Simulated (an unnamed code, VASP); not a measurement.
# Au in VASP and in the unnamed code

INCAR

```
PREC     = Accurate       # precision mode
ENCUT    = 500            # plane-wave cutoff, eV
EDIFF    = 1E-6           # SCF threshold, eV
ISMEAR   = 0              # smearing method
SIGMA    = 0.15           # smearing width, eV
LREAL    = F              # projectors in reciprocal space
LASPH    = T              # aspherical terms in the spheres
NELM     = 120            # most SCF steps
ALGO     = Normal         # electronic algorithm
ISIF     = 2              # what is computed and relaxed
LWAVE    = F              # write WAVECAR
LCHARG   = F              # write CHGCAR
GGA      = PS             # functional
NBANDS   = 18             # bands
GGA_COMPAT= F
```

File KPOINTS:

```
regular mesh
0
Gamma
  18 18 10
```

Contents of POSCAR:

```
Au
1.0
    2.8999984104      0.0000000000      0.0000000000
   -1.4499992052      2.5114722944      0.0000000000
    0.0000000000      0.0000000000      4.8800000000
Au
2
Direct
    0.4102544149      0.7229768066      0.7500000000
    0.6666666667      0.3333333333      0.2500000000
```

Input for the unnamed code:

```yaml
crystal:
  lattice:
    - [2.8999984104, 0.0, 0.0]
    - [-1.4499992052, 2.5114722944, 0.0]
    - [0.0, 0.0, 4.88]
  atoms:
    - { symbol: Au, position: [0.4102544149, 0.7229768066, 0.75] }
    - { symbol: Au, position: [0.6666666667, 0.3333333333, 0.25] }
basis:
  ecutwfc: 420
kpoints:
  mp_grid: { grid: [18, 18, 10] }
hamiltonian:
  xc: pbesol
scf:
  occupations: { method: gaussian, width: 0.15 }
output:
  forces: true
  stress: true
  eigenvalues: true
```

Alike in both runs: task single point; functional PBEsol; k mesh 18 × 18 × 10; occupations gaussian, width 0.15 eV; no spin polarisation.

|  | VASP | unnamed code |
| --- | --- | --- |
| version | VASP 6.6.1 | unnamed code |
| potentials or method | VASP PAW PBE potentials, release 64 (Au) | scalar-relativistic, plane waves, PAW |
| plane-wave cutoff (eV) | 500 | 420 |
| valence electrons in the cell | 22 | 38 |

|  | VASP | unnamed code | unnamed code less VASP |
| --- | --- | --- | --- |
| gap on the k mesh at the Fermi level (eV) | none | none | - |
| pressure (GPa) | -6.4 | -6.2 | +0.23 |
| traceless stress, the component that is largest in VASP (GPa) | 0.46 | 0.48 | +0.020 |
| rms of the force components (eV/Å) | 0.032 | 0.032 | -0.0001 |

VASP's potentials were made for PBE, not for PBEsol. Atom by atom the forces differ by 0.000 eV/Å (rms over components). A gap of «none» marks a metal or a gap that the smearing closes. With one functional, cell and mesh, what is left measures potentials, basis and numerics. VASP's potentials hold 22 valence electrons a cell and the unnamed code's 38, so a difference there can come from the potentials and not from the codes.

Spin-orbit coupling is off throughout.

Run times:

- unnamed code: 60 s of wall time on 1 thread of an Intel Xeon at 2.5 GHz (Skylake/Cascade Lake), started by `dft run input.yaml --threads 1 --pin off --max-ram 2560MiB --backend cpu --events-out ev --progress --plain --runs-dir out`.

Each time is that of a single run on a shared host, so it is rough. A run may also have computed things that aren't shown. The unnamed code was a development build. These times show the scale of the cost.
